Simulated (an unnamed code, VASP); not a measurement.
**FeCo3: VASP beside the unnamed code**

File INCAR:

```
PREC     = Accurate       # precision mode
ENCUT    = 520            # plane-wave cutoff, eV
EDIFF    = 1E-6           # SCF threshold, eV
ISMEAR   = 0              # smearing method
SIGMA    = 0.1            # smearing width, eV
LREAL    = False          # projectors in reciprocal space
LASPH    = True           # aspherical terms in the spheres
NELM     = 150            # most SCF steps
ALGO     = Fast           # electronic algorithm
ISIF     = 2              # what is computed and relaxed
LWAVE    = False          # write WAVECAR
LCHARG   = False          # write CHGCAR
ISPIN    = 2              # spin polarisation
MAGMOM   = 2.62 1.76 1.76 1.72 # initial moments
LORBIT   = 11             # projections on sites
LMAXMIX  = 4              # l up to which the mixer works
GGA      = PS             # functional
NBANDS   = 30             # bands
```

KPOINTS

```
regular mesh
0
Gamma
  2 2 2
```

The input POSCAR:

```
FeCo3
1.0
    3.5721540735     -0.0275255438     -0.0181245131
   -0.0275255438      3.5689489459     -0.0232513138
   -0.0181245131     -0.0232513138      3.5075469810
Fe Co
1 3
Direct
    0.0260725471      0.0326027914     -0.0477834004
    0.4579454134      0.4883795985     -0.0513251958
    0.5097400828     -0.0474838799      0.5185504739
    0.0107045508      0.4478103975      0.4990532067
```

Input for the unnamed code:

```yaml
crystal:
  lattice:
    - [3.5721540735, -0.0275255438, -0.0181245131]
    - [-0.0275255438, 3.5689489459, -0.0232513138]
    - [-0.0181245131, -0.0232513138, 3.507546981]
  atoms:
    - { symbol: Fe, position: [0.0260725471, 0.0326027914, -0.0477834004], spin: 2.62 }
    - { symbol: Co, position: [0.4579454134, 0.4883795985, -0.0513251958], spin: 1.76 }
    - { symbol: Co, position: [0.5097400828, -0.0474838799, 0.5185504739], spin: 1.76 }
    - { symbol: Co, position: [0.0107045508, 0.4478103975, 0.4990532067], spin: 1.72 }
basis:
  ecutwfc: 420
kpoints:
  mp_grid: { grid: [2, 2, 2] }
hamiltonian:
  xc: pbesol
scf:
  occupations: { method: gaussian, width: 0.1 }
output:
  forces: true
  stress: true
  eigenvalues: true
  populations: true
magnetization:
  spin_polarized: true
```

Change from the starting cell: kmesh displaced: [2, 2, 2] Gamma-centred.

Alike in both runs: task single point; functional PBEsol; k mesh 2 × 2 × 2; occupations gaussian, width 0.1 eV; collinear spin.

```csv
,VASP,unnamed code
version,VASP 6.6.1,unnamed code
potentials or method,"VASP PAW PBE potentials, release 64 (Fe, Co), cutoff 520 eV","scalar-relativistic, plane waves, PAW"
valence electrons in the cell,35,67
```

|  | VASP | unnamed code | unnamed code less VASP |
| --- | --- | --- | --- |
| gap on the k mesh at the Fermi level (eV) | none | none | - |
| pressure (GPa) | -0.4 | -0.3 | +0.14 |
| traceless stress, the component that is largest in VASP (GPa) | -4.10 | -3.64 | +0.463 |
| rms of the force components (eV/Å) | 1.166 | 1.183 | +0.0171 |
| net moment per atom (μB) | 1.73 | 1.71 | -0.020 |
| size of the moment on the site where the two differ most (μB) | 2.47 | 2.40 | -0.069 |

VASP's potentials were made for PBE, not for PBEsol. Site moments also hang on the region over which each program counts them. Atom by atom the forces differ by 0.020 eV/Å (rms over components). A gap of «none» marks a metal or a gap that the smearing closes. With one functional, cell and mesh, what is left measures potentials, basis and numerics. VASP's potentials hold 35 valence electrons a cell and the unnamed code's 67, so a difference there can come from the potentials and not from the codes.

The k mesh is coarse, so the values compare programs but aren't converged.

Time and hardware:

|  | VASP | unnamed code |
| --- | --- | --- |
| wall time | not given | 3.9 s |
| run on | 1 core | 1 thread |
| processor | Intel Xeon 6975P-C (Granite Rapids) | Intel Xeon 6975P-C (Granite Rapids) |
| launch command | `mpirun -np 1 vasp_std > vasp.out` | `dft run input.yaml --threads 1 --pin off --max-ram 2560MiB --backend cpu --events-out ev --progress --plain --runs-dir out` |

Each time is that of a single run on a shared host, so it is rough. A time includes anything else that the run computed. The unnamed code was a development build. These times show the scale of the cost.
